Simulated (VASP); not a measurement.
# Al (I4/mmm) in VASP: further runs

Runs on Al. Level: r2SCAN. Tasks: single point, relaxation of cell and atoms.

All numbers are computed with VASP 6.6.1; they aren't measurements. Logs are shortened: lines on timing, memory, paths and dates and some standing lists are left out, and cuts for length are marked.

## 1. The cell of the first run

The structure is tetragonal, space group I4/mmm (No. 139). The conventional cell has a = 3.431 Å, b = 3.431 Å, c = 2.779 Å, α = 90.00°, β = 90.00°, γ = 90.00°. Al (site symmetry 4/mmm) has 14 Al at 2.78 to 3.43 Å within 3.7 Å.

## 2. Single point, r2SCAN

Contents of POSCAR:

```
Al
1.0
   -1.7155943721      1.7155943721      1.3896454316
    1.7155943721     -1.7155943721      1.3896454316
    1.7155943721      1.7155943721     -1.3896454316
Al
1
Direct
    0.0000000000      0.0000000000      0.0000000000
```

Contents of INCAR.step1:

```
ALGO     = Normal         # electronic algorithm
EDIFF    = 1E-4           # SCF threshold, eV
ENCUT    = 520            # plane-wave cutoff, eV
GGA      = PE             # functional
ISMEAR   = 0              # smearing method
LASPH    = True           # aspherical terms in the spheres
LCHARG   = False          # write CHGCAR
LREAL    = False          # projectors in reciprocal space
LWAVE    = True           # write WAVECAR
NBANDS   = 8              # bands
NELM     = 60             # most SCF steps
PREC     = Accurate       # precision mode
SIGMA    = 0.1            # smearing width, eV
```

Contents of INCAR.step2:

```
ALGO     = Normal         # electronic algorithm
EDIFF    = 1E-6           # SCF threshold, eV
ENCUT    = 520            # plane-wave cutoff, eV
ISIF     = 2              # what is computed and relaxed
ISMEAR   = 0              # smearing method
ISTART   = 1            
LASPH    = True           # aspherical terms in the spheres
LCHARG   = False          # write CHGCAR
LMIXTAU  = True         
LREAL    = False          # projectors in reciprocal space
LWAVE    = False          # write WAVECAR
METAGGA  = R2SCAN         # meta-GGA
NBANDS   = 8              # bands
NELM     = 60             # most SCF steps
PREC     = Accurate       # precision mode
SIGMA    = 0.1            # smearing width, eV
```

Contents of KPOINTS:

```
k-points
0
Gamma
  18 18 18
```

Potentials or basis: VASP PAW PBE potentials, release 64 (Al).

Started as:

```bash
> cat potpaw_PBE.64/Al/POTCAR > POTCAR
> cp INCAR.step1 INCAR
> mpirun -np 1 vasp_std > vasp.out
> cp INCAR.step2 INCAR
> mpirun -np 1 vasp_std > vasp.out
```

OUTCAR:

```text
EDIFF = 1E-6
   ENCUT = 520
   ISIF = 2
   ISMEAR = 0
   ISTART = 1
   LASPH = True
   LREAL = False
   METAGGA = R2SCAN
   NELM = 60
   PREC = Accurate

 ion  position               nearest neighbor table
   1  0.000  0.000  0.000-

  LATTYP: Found a body centered tetragonal cell.
 ALAT       =     3.4311887442
 C/A-ratio  =     0.8100081547

  Lattice vectors:

 A1 = (  -1.7155943721,   1.7155943721,   1.3896454316)
 A2 = (   1.7155943721,  -1.7155943721,   1.3896454316)
 A3 = (   1.7155943721,   1.7155943721,  -1.3896454316)

Analysis of symmetry for initial positions (statically):
=====================================================================
 Subroutine PRICEL returns:
 Original cell was already a primitive cell.

 Routine SETGRP: Setting up the symmetry group for a
 body centered tetragonal supercell.

 Subroutine GETGRP returns: Found 16 space group operations
 (whereof 16 operations were pure point group operations)
 out of a pool of 16 trial point group operations.

The static configuration has the point symmetry D_4h.

Analysis of symmetry for dynamics (positions and initial velocities):
=====================================================================
 Subroutine PRICEL returns:
 Original cell was already a primitive cell.

 Routine SETGRP: Setting up the symmetry group for a
 body centered tetragonal supercell.

 Subroutine GETGRP returns: Found 16 space group operations
 (whereof 16 operations were pure point group operations)
 out of a pool of 16 trial point group operations.

The dynamic configuration has the point symmetry D_4h.

 Subroutine INISYM returns: Found 16 space group operations
 (whereof 16 operations are pure point group operations),
 and found     1 'primitive' translations

----------------------------------------------------------------------------------------

                                     Primitive cell

  volume of cell :      16.3604

  direct lattice vectors                    reciprocal lattice vectors
    -1.715594372  1.715594372  1.389645432     0.000000000  0.291444183  0.359804011
     1.715594372 -1.715594372  1.389645432     0.291444183  0.000000000  0.359804011
     1.715594372  1.715594372 -1.389645432     0.291444183  0.291444183  0.000000000

  length of vectors
     2.796004743  2.796004743  2.796004743     0.463032005  0.463032005  0.412164316

  position of ions in fractional coordinates (direct lattice)
     0.000000000  0.000000000  0.000000000

  ion indices of the primitive-cell ions
   primitive index   ion index
                 1           1

----------------------------------------------------------------------------------------

 KPOINTS: k-points

Automatic generation of k-mesh.
 Grid dimensions read from file:
 generate k-points for:   18   18   18

 Generating k-lattice:

  Cartesian coordinates                     Fractional coordinates (reciprocal lattice)
     0.000000000  0.016191343  0.019989112     0.055555556 -0.000000000  0.000000000
     0.016191343  0.000000000  0.019989112    -0.000000000  0.055555556  0.000000000
     0.016191343  0.016191343  0.000000000     0.000000000  0.000000000  0.055555556

  Length of vectors
     0.025724000  0.025724000  0.022898018

  Shift w.r.t. Gamma in fractional coordinates (k-lattice)
     0.000000000  0.000000000  0.000000000

 Subroutine IBZKPT returns following result:
 ===========================================

 Found    480 irreducible k-points:

 Following reciprocal coordinates:
            Coordinates               Weight
  0.000000  0.000000  0.000000      1.000000
  0.055556  0.000000 -0.000000      8.000000
  0.111111  0.000000 -0.000000      8.000000
  0.166667  0.000000 -0.000000      8.000000
  0.222222  0.000000 -0.000000      8.000000
  0.277778  0.000000 -0.000000      8.000000
[... 16 lines left out ...]
 -0.277778  0.055556  0.000000     16.000000
 -0.222222  0.055556  0.000000     16.000000
 [... further k-points ...]
   k-points           NKPTS =    480   k-points in BZ     NKDIM =    480   number of bands    NBANDS=      8
   number of dos      NEDOS =    301   number of ions     NIONS =      1
   total plane-waves  NPLWV =  13824
   dimension x,y,z NGX =    24 NGY =   24 NGZ =   24
   dimension x,y,z NGXF=    48 NGYF=   48 NGZF=   48
   ions per type =               1
   NGX,Y,Z   is equivalent  to a cutoff of  14.27, 14.27, 14.27 a.u.
   NGXF,Y,Z  is equivalent  to a cutoff of  28.54, 28.54, 28.54 a.u.
 SYSTEM =  unknown system
   PREC   = accura    normal or accurate (medium, high low for compatibility)
   ISTART =      1    job   : 0-new  1-cont  2-samecut
   ICHARG =      0    charge: 1-file 2-atom 10-const
   ISPIN  =      1    spin polarized calculation?
   LNONCOLLINEAR =      F non collinear calculations
   LSORBIT =      F    spin-orbit coupling
   LASPH  =      T    aspherical Exc in radial PAW
   ENCUT  =  520.0 eV  38.22 Ry    6.18 a.u.   5.20  5.20  5.20*2*pi/ulx,y,z
   NELM   =     60;   NELMIN=  2; NELMDL=  0     # of ELM steps
   EDIFF  = 0.1E-05   stopping-criterion for ELM
   LREAL  =      F    real-space projection
   EDIFFG = 0.1E-04   stopping-criterion for IOM
   NSW    =      0    number of steps for IOM
   IBRION =     -1    ionic relax: 0-MD 1-quasi-New 2-CG
   NFREE  =      0    steps in history (QN), initial steepest desc. (CG)
   ISIF   =      2    stress and relaxation
   ISYM   =      2    0-nonsym 1-usesym 2-fastsym
   POTIM  = 0.5000    time-step for ionic-motion
   TEBEG  =    0.0;   TEEND  =   0.0 temperature during run
   PSTRESS=    0.0 pullay stress
   NELECT =       3.0000    total number of electrons
   NUPDOWN=      -1.0000    fix difference up-down
   EMIN   =  10.00;   EMAX   =-10.00  energy-range for DOS
   EFERMI =   0.00;   METHOD = LEGACY
   ISMEAR =     0;   SIGMA  =   0.10  broadening in eV -4-tet -1-fermi 0-gaus
   EFERMI_NEDOS =   21; number of points for ismear=-14 and -15
   IALGO  =     38    algorithm
   IMIX   =      4    mixing-type and parameters
     AMIX     =   0.40;   BMIX     =  1.00
     AMIX_MAG =   1.60;   BMIX_MAG =  1.00
  volume/ion in A,a.u.               =      16.36       110.41
  Fermi-wavevector in a.u.,A,eV,Ry     =   0.930074  1.757585 11.769552  0.865038
  Thomas-Fermi vector in A             =   2.056424
   LORBIT       =      0    0 simple, 1 ext, 2 COOP (PROOUT), +10 PAW based schemes
   METAGGA = R2SCAN    functional components
   LHFCALC =     F    Hartree Fock is set to
   AEXX    =    0.0000 exact exchange contribution
   IVDW    =     0    specifies the selected vdW correction
   LEPSILON=     F    determine dielectric tensor
   LRPA    =     F    only Hartree local field effects (RPA)
 non-spin polarized calculation
 Gauss-broadening in eV      SIGMA  =   0.10
  energy-cutoff  :      520.00
  volume of cell :       16.36
 maximum number of plane-waves:       453
 NGX is ok and might be reduce to    24
   NGX = 11   NGY = 11   NGZ = 11

 number of electron       3.0000000 magnetization

 Free energy of the ion-electron system (eV)
  ---------------------------------------------------
  ext. energy  EPLUGINS =         0.00000000
  ---------------------------------------------------
  free energy    TOTEN  =        -6.64374018 eV

  energy without entropy =       -6.64159711  energy(sigma->0) =       -6.64266865

 E-fermi :   8.0803     XC(G=0): -10.9440

 val. band max:        8.0792783208   @ k =  -0.1667  -0.3333   0.0556
 cond. band min:       8.0809470930   @ k =  -0.3889  -0.4444   0.3333
 fundamental gap:      0.0016687721
 Fermi energy:         8.0803257222

 k-point     1 :       0.0000    0.0000    0.0000
  band No.  band energies     occupation
      1      -3.8139      2.00000
      2      18.9909      0.00000
      3      21.5139      0.00000
      4      21.5139      0.00000
      5      22.2503      0.00000
      6      24.8293      0.00000
      7      24.8293      0.00000
      8      26.6117      0.00000

 k-point     2 :       0.0556    0.0000   -0.0000
  band No.  band energies     occupation
      1      -3.7098      2.00000
      2      18.5207      0.00000
      3      20.7645      0.00000
      4      22.1327      0.00000
      5      22.6153      0.00000
      6      23.9592      0.00000
      7      24.1158      0.00000
      8      26.7610      0.00000

 k-point     3 :       0.1111    0.0000   -0.0000
  band No.  band energies     occupation
      1      -3.3979      2.00000
      2      17.6965      0.00000
      3      19.6665      0.00000
      4      21.0168      0.00000
      5      22.4647      0.00000
      6      23.7424      0.00000
      7      24.0430      0.00000
      8      26.5261      0.00000

 k-point     4 :       0.1667    0.0000   -0.0000
  band No.  band energies     occupation
      1      -2.8795      2.00000
      2      16.9238      0.00000
      3      17.8590      0.00000
      4      19.4402      0.00000
      5      21.1202      0.00000
      6      23.7087      0.00000
      7      25.3202      0.00000
      8      26.5194      0.00000

 k-point     5 :       0.2222    0.0000   -0.0000
  band No.  band energies     occupation
      1      -2.1572      2.00000
      2      15.4095      0.00000
      3      16.2915      0.00000
      4      18.6161      0.00000
      5      19.8063      0.00000
      6      22.7976      0.00000
      7      26.7464      0.00000
      8      27.1988      0.00000

 k-point     6 :       0.2778    0.0000   -0.0000
  band No.  band energies     occupation
      1      -1.2343      2.00000
      2      12.9480      0.00000
      3      15.8237      0.00000
      4      18.0456      0.00000
      5      18.6457      0.00000
      6      21.8512      0.00000
      7      27.0098      0.00000
      8      29.2586      0.00000

 k-point     7 :       0.3333    0.0000   -0.0000
  band No.  band energies     occupation
      1      -0.1160      2.00000
      2      10.6007      0.00000
      3      15.5284      0.00000
      4      17.6453      0.00000
      5      17.6618      0.00000
      6      21.0286      0.00000
      7      27.3728      0.00000
      8      31.4494      0.00000
[... 133 lines left out ...]
 k-point    20 :      -0.4444    0.0556    0.0000
  band No.  band energies     occupation
      1       1.8187      2.00000
      2       7.6408      2.00000
      3      14.0642      0.00000
      4      16.7677      0.00000
      5      17.7644      0.00000
      6      21.1340      0.00000
      7      28.9339      0.00000
      8      31.0357      0.00000

 k-point    21 :      -0.3889    0.0556    0.0000
  band No.  band energies     occupation
      1       0.4444      2.00000
      2       9.7549      0.00000
      3      14.1285      0.00000
      4      17.2763      0.00000
      5      18.0839      0.00000
      6      21.7818      0.00000
      7      28.8803      0.00000
      8      31.5731      0.00000

 k-point    22 :      -0.3333    0.0556    0.0000
  band No.  band energies     occupation
      1      -0.7491      2.00000
      2      12.0160      0.00000
      3      14.3917      0.00000
      4      17.7457      0.00000
      5      18.7965      0.00000
      6      22.5952      0.00000
      7      28.5709      0.00000
      8      30.1611      0.00000

 k-point    23 :      -0.2778    0.0556    0.0000
  band No.  band energies     occupation
      1      -1.7498      2.00000
      2      14.2192      0.00000
      3      15.0240      0.00000
      4      18.2793      0.00000
      5      19.8040      0.00000
      6      23.5227      0.00000
      7      27.9283      0.00000
      8      28.6563      0.00000

 k-point    24 :      -0.2222    0.0556    0.0000
  band No.  band energies     occupation
      1      -2.5518      2.00000
      2      15.2430      0.00000
      3      17.0612      0.00000
      4      19.0066      0.00000
      5      21.0074      0.00000
      6      24.3749      0.00000
      7      26.4741      0.00000
      8      27.8061      0.00000

 [... further k-points ...]

------------------------ aborting loop because EDIFF is reached ----------------------------------------

  FORCE on cell =-STRESS in cart. coord.  units (eV):
  Direction    XX          YY          ZZ          XY          YZ          ZX
  --------------------------------------------------------------------------------------
  -------------------------------------------------------------------------------------
  Total       -0.0296157     -0.0296157     -0.0394587      0.0000000     -0.0000000      0.0000000
  in kB       -2.9002749     -2.9002749     -3.8642043      0.0000000     -0.0000000      0.0000000
  external PRESSURE =      -3.2215847 kB  Pullay stress =       0.0000000 kB

 VOLUME and BASIS-vectors are now :
 -----------------------------------------------------------------------------
  energy-cutoff  :      520.00
  volume of cell :       16.36
      direct lattice vectors                 reciprocal lattice vectors
    -1.715594372  1.715594372  1.389645432     0.000000000  0.291444183  0.359804011
     1.715594372 -1.715594372  1.389645432     0.291444183  0.000000000  0.359804011
     1.715594372  1.715594372 -1.389645432     0.291444183  0.291444183  0.000000000

 POSITION                                       TOTAL-FORCE (eV/Angst)
 -----------------------------------------------------------------------------------
      0.00000      0.00000      0.00000         0.000000      0.000000     -0.000000
 -----------------------------------------------------------------------------------
    total drift:                               -0.000000     -0.000000      0.000000

  FREE ENERGIE OF THE ION-ELECTRON SYSTEM (eV)
  ---------------------------------------------------
  free  energy   TOTEN  =        -6.6437401793 eV

  energy  without entropy=       -6.6415971108  energy(sigma->0) =       -6.64266865
```

Wall time 2.4 min (1 thread of Intel Xeon Platinum 8488C (Sapphire Rapids), shared host); peak memory 0.17 GiB.

Results:

| Property | Result |
| --- | --- |
| Free energy | -6.6437 eV |
| Pressure | -0.3 GPa |
| Band gap on the k mesh | zero (an odd number of electrons rules out a gap without spin polarisation) |

Stress tensor (GPa, compression positive):
```
-0.29  0.00  0.00
 0.00 -0.29  0.00
 0.00  0.00 -0.39
```

Levels at points of the mesh, in eV from the Fermi level:
```csv
k point,band 1,band 2,band 3,band 4,band 5,band 6
"(0.00, 0.00, 0.00)",-11.89,10.91,13.43,13.43,14.17,16.75
"(0.50, 0.00, 0.00)",-4.21,-3.07,7.46,7.91,9.13,11.77
"(0.50, 0.50, 0.00)",-5.38,-5.32,12.62,12.69,13.53,14.95
"(0.50, 0.50, 0.50)",0.13,0.13,1.86,1.88,7.01,9.42
```

Caveat: the PAW data sets were made with another functional, which shifts forces and pressure a little.

[end of part 1 of 2]
